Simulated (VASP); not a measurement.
# Ti12B23 (a cell with a defect) in VASP: single point with PBE

Aim: the single point of Ti12B23 (a cell with a defect) with PBE.

Everything below comes from runs of VASP 6.6.1. Logs are shortened: lines on timing, memory, paths and dates and some standing lists are left out, and cuts for length are marked.

### Step 1. The cell of the first run

The cell holds a defect, 35 atoms: a = 6.064 Å, b = 9.095 Å, c = 6.448 Å, α = 90.00°, β = 90.00°, γ = 120.00°.

### Step 2. Single point, PBE

The input, INCAR:

```
PREC = Accurate
ENCUT = 420
EDIFF = 1E-6
ISMEAR = 1
SIGMA = 0.1
LREAL = Auto
LASPH = True
NELM = 120
ALGO = Normal
ISIF = 2
LWAVE = False
LCHARG = False
GGA = PE
NBANDS = 130
GGA_COMPAT = False
```

The input, KPOINTS:

```
Automatic mesh
0
Gamma
  1 1 1
```

The input, POSCAR:

```
Ti12B23
1.0
    6.0635047200      0.0000000600      0.0000000000
   -4.5476286100      7.8767236400      0.0000000000
    0.0000000000      0.0000000000      6.4483601600
Ti B
12 23
Direct
   -0.0008020764     -0.0005627974      0.0044507440
   -0.0010004916     -0.0006015191      0.4969064879
   -0.0016407080      0.3306524539     -0.0072699103
   -0.0014853622      0.3307032364      0.5086634305
   -0.0004579665      0.6680827258     -0.0073547381
   -0.0003773461      0.6680701572      0.5086023297
    0.4989290251     -0.0006811246     -0.0016411924
    0.4991717854     -0.0006417681      0.5029928415
    0.4978865578      0.3286606321     -0.0059297246
    0.4977658520      0.3286903398      0.5073123893
    0.5002134970      0.6698976898     -0.0057518499
    0.5001154637      0.6698855020      0.5070495318
    0.1674890517      0.2144514734      0.2506223226
    0.3367711348      0.1129831413      0.2506296112
    0.1644787317      0.2224371541      0.7506044762
    0.3352891659      0.1102619591      0.7505982730
    0.1540191602      0.5651397960      0.2506665198
    0.4988595908      0.4991015490      0.2508378812
    0.1595576001      0.5480665804      0.7507516454
    0.3360336747      0.4448819255      0.7507685489
    0.1527080670      0.8794720124      0.2507442140
    0.3365581280      0.7792962227      0.2507316527
    0.1605444950      0.8866006108      0.7507038813
    0.3331274507      0.7808720048      0.7506944215
    0.6615187967      0.2193823269      0.2506210819
    0.8455856368      0.1194518168      0.2506230980
    0.6649526022      0.2178426004      0.7506505344
    0.8374669909      0.1121406552      0.7506171926
    0.8432732721      0.4336630439      0.2506570601
    0.6619825004      0.5538165562      0.7507445118
    0.8385735581      0.4507372750      0.7506047863
    0.6613237268      0.8857270204      0.2506955195
    0.8310729042      0.7846923712      0.2507026531
    0.6627344342      0.8883971661      0.7507218703
    0.8334923672      0.7763034771      0.7507024856
```

Potentials or basis: VASP PAW PBE potentials, release 64 (Ti_sv, B).

Launch:

```sh
$ cat potpaw_PBE.64/Ti_sv/POTCAR potpaw_PBE.64/B/POTCAR > POTCAR
$ mpirun -np 1 vasp_gam > vasp.out
```

OUTCAR:

```text
PREC = Accurate
   ENCUT = 420
   EDIFF = 1E-6
   ISMEAR = 1
   LREAL = Auto
   LASPH = True
   NELM = 120
   ISIF = 2
   GGA = PE

 ion  position               nearest neighbor table
   1  0.999  0.999  0.004-  33 2.32  13 2.32  21 2.37  26 2.37  14 2.38  32 2.38  23 2.39  28 2.39
                            15 2.40  35 2.40  16 2.41  34 2.41
   2  0.999  0.999  0.497-  33 2.32  13 2.32  21 2.37  26 2.37  32 2.38  14 2.38  28 2.39  23 2.39
                            15 2.40  35 2.40  16 2.41  34 2.41
   3  0.998  0.331  0.993-  19 2.32  28 2.32  29 2.33  15 2.33  27 2.35  26 2.35  20 2.36  31 2.37
                            25 2.43  13 2.45  17 2.49
   4  0.999  0.331  0.509-  19 2.32  28 2.32  15 2.33  29 2.33  27 2.35  26 2.35  20 2.36  31 2.37
                            25 2.43  13 2.45  17 2.49
   5  1.000  0.668  0.993-  31 2.32  23 2.32  17 2.32  35 2.33  24 2.35  21 2.35  30 2.36  19 2.37
                            22 2.43  33 2.45  29 2.49
   6  1.000  0.668  0.509-  31 2.32  17 2.32  23 2.32  35 2.33  24 2.35  21 2.35  30 2.36  19 2.37
                            22 2.43  33 2.45  29 2.49
   7  0.499  0.999  0.998-  24 2.35  27 2.35  34 2.36  16 2.36  25 2.38  22 2.38  14 2.39  32 2.39
                            23 2.39  28 2.39  21 2.44  26 2.44
   8  0.499  0.999  0.503-  27 2.35  24 2.35  34 2.36  16 2.36  22 2.38  25 2.38  32 2.39  14 2.39
                            28 2.39  23 2.39  21 2.44  26 2.44
   9  0.498  0.329  0.994-  18 2.27  16 2.33  27 2.35  15 2.35  20 2.36  30 2.37  14 2.37  31 2.38
[... 9 lines left out ...]
  14  0.337  0.113  0.251-  13 1.69  25 1.71  21 1.84   9 2.37  10 2.37   1 2.38   2 2.38   7 2.39
                             8 2.39
  15  0.164  0.222  0.751-  28 1.72  20 1.75  16 1.78   4 2.33   3 2.33  10 2.35   9 2.35   2 2.40
                             1 2.40
  16  0.335  0.110  0.751-  27 1.73  23 1.76  15 1.78  10 2.33   9 2.33   7 2.36   8 2.36   1 2.41
                             2 2.41
  17  0.154  0.565  0.251-  29 1.65  22 1.69   6 2.32   5 2.32  12 2.46  11 2.46   4 2.49   3 2.49

  18  0.499  0.499  0.251-  10 2.26  12 2.27   9 2.27  11 2.27
  19  0.160  0.548  0.751-  31 1.69  20 1.74  24 1.83   3 2.32   4 2.32   5 2.37   6 2.37  11 2.38
                            12 2.38
  20  0.336  0.445  0.751-  30 1.71  19 1.74  15 1.75   4 2.36   3 2.36   9 2.36  10 2.36  11 2.37
                            12 2.37
  21  0.153  0.879  0.251-  33 1.69  22 1.76  14 1.84   6 2.35   5 2.35   2 2.37   1 2.37   7 2.44
                             8 2.44
  22  0.337  0.779  0.251-  17 1.69  32 1.71  21 1.76   8 2.38   7 2.38  12 2.39  11 2.39   6 2.43
                             5 2.43
  23  0.161  0.887  0.751-  35 1.72  24 1.74  16 1.76   5 2.32   6 2.32   1 2.39   2 2.39   7 2.39
                             8 2.39
  24  0.333  0.781  0.751-  34 1.73  23 1.74  19 1.83   5 2.35   6 2.35   7 2.35   8 2.35  11 2.35
                            12 2.35
  25  0.662  0.219  0.251-  29 1.69  14 1.71  26 1.76   7 2.38   8 2.38   9 2.39  10 2.39   3 2.43
                             4 2.43
  26  0.846  0.119  0.251-  13 1.69  25 1.76  32 1.84   3 2.35   4 2.35   2 2.37   1 2.37   8 2.44
                             7 2.44
  27  0.665  0.218  0.751-  16 1.73  28 1.74  31 1.83   3 2.35   4 2.35   8 2.35   7 2.35   9 2.35
[... 13 lines left out ...]
  34  0.663  0.888  0.751-  24 1.73  28 1.76  35 1.78  11 2.33  12 2.33   8 2.36   7 2.36   2 2.41
[... 205 lines left out ...]
  volume/ion in A,a.u.               =       8.80        59.38
  Fermi-wavevector in a.u.,A,eV,Ry     =   1.447755  2.735861 28.517748  2.095995
  Thomas-Fermi vector in A             =   2.565674
   LORBIT       =      0    0 simple, 1 ext, 2 COOP (PROOUT), +10 PAW based schemes
   GGA     = PE    functional components
   LHFCALC =     F    Hartree Fock is set to
   AEXX    =    0.0000 exact exchange contribution
   IVDW    =     0    specifies the selected vdW correction
   LEPSILON=     F    determine dielectric tensor
   LRPA    =     F    only Hartree local field effects (RPA)
 non-spin polarized calculation
 Methfessel and Paxton  Order N= 1 SIGMA  =   0.10
  energy-cutoff  :      420.00
  volume of cell :      307.98
 maximum number of plane-waves:      3009
 NGX is ok and might be reduce to    42
   NGX = 21   NGY = 31   NGZ = 21

 number of electron     212.9999986 magnetization

 Free energy of the ion-electron system (eV)
  ---------------------------------------------------
  ext. energy  EPLUGINS =         0.00000000
  ---------------------------------------------------
  free energy    TOTEN  =      -278.12452782 eV

  energy without entropy =     -278.10212179  energy(sigma->0) =     -278.11705914

 E-fermi :   9.6858     XC(G=0): -12.6566

 val. band max:        9.5018176804   @ k =   0.0000   0.0000   0.0000
 cond. band min:       9.6872588308   @ k =   0.0000   0.0000   0.0000
 fundamental gap:      0.1854411503
 Fermi energy:         9.6857776320

 k-point     1 :       0.0000    0.0000    0.0000
  band No.  band energies     occupation
      1     -47.3120      2.00000
      2     -47.2975      2.00000
      3     -47.2829      2.00000
      4     -47.2688      2.00000
      5     -47.1590      2.00000
      6     -47.1469      2.00000
[... 110 lines left out ...]
    117      11.5098     -0.00000
    118      11.5342     -0.00000
 [bands above 118 left out]

------------------------ aborting loop because EDIFF is reached ----------------------------------------

  FORCE on cell =-STRESS in cart. coord.  units (eV):
  Direction    XX          YY          ZZ          XY          YZ          ZX
  --------------------------------------------------------------------------------------
  -------------------------------------------------------------------------------------
  Total       -3.9836285      9.6401909      4.1672180     -3.8756579      0.0081241     -0.0086393
  in kB      -20.7238670     50.1507692     21.6789474    -20.1621758      0.0422636     -0.0449439
  external PRESSURE =      17.0352832 kB  Pullay stress =       0.0000000 kB

 VOLUME and BASIS-vectors are now :
 -----------------------------------------------------------------------------
  energy-cutoff  :      420.00
  volume of cell :      307.98
      direct lattice vectors                 reciprocal lattice vectors
     6.063504720  0.000000060  0.000000000     0.164921121  0.095217255  0.000000000
    -4.547628610  7.876723640  0.000000000    -0.000000001  0.126956339  0.000000000
     0.000000000  0.000000000  6.448360160     0.000000000  0.000000000  0.155078187

 POSITION                                       TOTAL-FORCE (eV/Angst)
 -----------------------------------------------------------------------------------
      1.51357      7.87229      0.02870        -0.003649     -0.001918     -0.002551
      1.51255      7.87199      3.20423         0.001977      0.002498     -0.001539
      4.54987      2.60446      6.40148        -0.000065      0.003298      0.008611
      4.55058      2.60486      3.28005        -0.003016      0.000804     -0.010779
      3.02254      5.26230      6.40093         0.001277     -0.000445      0.010800
      3.02308      5.26220      3.27965        -0.002589      0.002384     -0.004064
[... 27 lines left out ...]
     -0.02161      6.99766      4.84092         0.001260      0.015840     -0.000320
      1.52355      6.11473      4.84080         0.000079     -0.006215     -0.000686
 -----------------------------------------------------------------------------------
    total drift:                                0.000688      0.000810     -0.001157

  FREE ENERGIE OF THE ION-ELECTRON SYSTEM (eV)
  ---------------------------------------------------
  free  energy   TOTEN  =      -278.1245278191 eV

  energy  without entropy=     -278.1021217940  energy(sigma->0) =     -278.11705914
```

It took 1.9 min on 1 thread of Intel Xeon 8481C, shared host; peak memory 0.32 GiB.

What came out:

* Free energy: -278.1245 eV
* Pressure: 1.7 GPa
* Largest force: 0.031 eV/Å
* Band gap on the k mesh: zero (an odd number of electrons rules out a gap without spin polarisation)

Forces on the atoms (eV/Å):
```
Ti  -0.004 -0.002 -0.003
Ti   0.002  0.002 -0.002
Ti   0.000  0.003  0.009
Ti  -0.003  0.001 -0.011
Ti   0.001  0.000  0.011
Ti  -0.003  0.002 -0.004
Ti   0.004  0.001 -0.002
Ti  -0.005  0.000  0.002
Ti  -0.008  0.004  0.028
Ti   0.002 -0.004 -0.020
Ti   0.000  0.005  0.019
Ti   0.002  0.007 -0.011
B    0.000  0.015  0.001
B    0.007 -0.015  0.003
B    0.002  0.004  0.004
B   -0.001 -0.015  0.001
B    0.030 -0.004  0.000
B    0.001 -0.002 -0.014
B    0.003  0.018 -0.002
B    0.001 -0.008 -0.004
B    0.005  0.016 -0.002
B    0.000 -0.005 -0.002
B   -0.002  0.015 -0.002
B    0.002 -0.016  0.000
B   -0.007  0.010  0.002
B   -0.003 -0.022  0.000
B   -0.002  0.014 -0.001
B    0.004 -0.016  0.002
B   -0.015  0.000  0.001
B   -0.002  0.010 -0.005
B   -0.004 -0.022  0.003
B   -0.005  0.022 -0.001
B   -0.005 -0.029  0.000
B    0.001  0.016  0.000
B    0.000 -0.006 -0.001
```

Stress tensor (GPa, compression positive):
```
-2.07 -2.02  0.00
-2.02  5.02  0.00
 0.00  0.00  2.17
```

Caveat: the k points lie up to 1.06 Å⁻¹ apart, too coarse for converged energies and pressures of a metal; an odd number of electrons without spin polarisation forces a metal; a magnetic or distorted state may lie lower.

The gap in the log of VASP goes by the Fermi energy; the results here count the filled bands.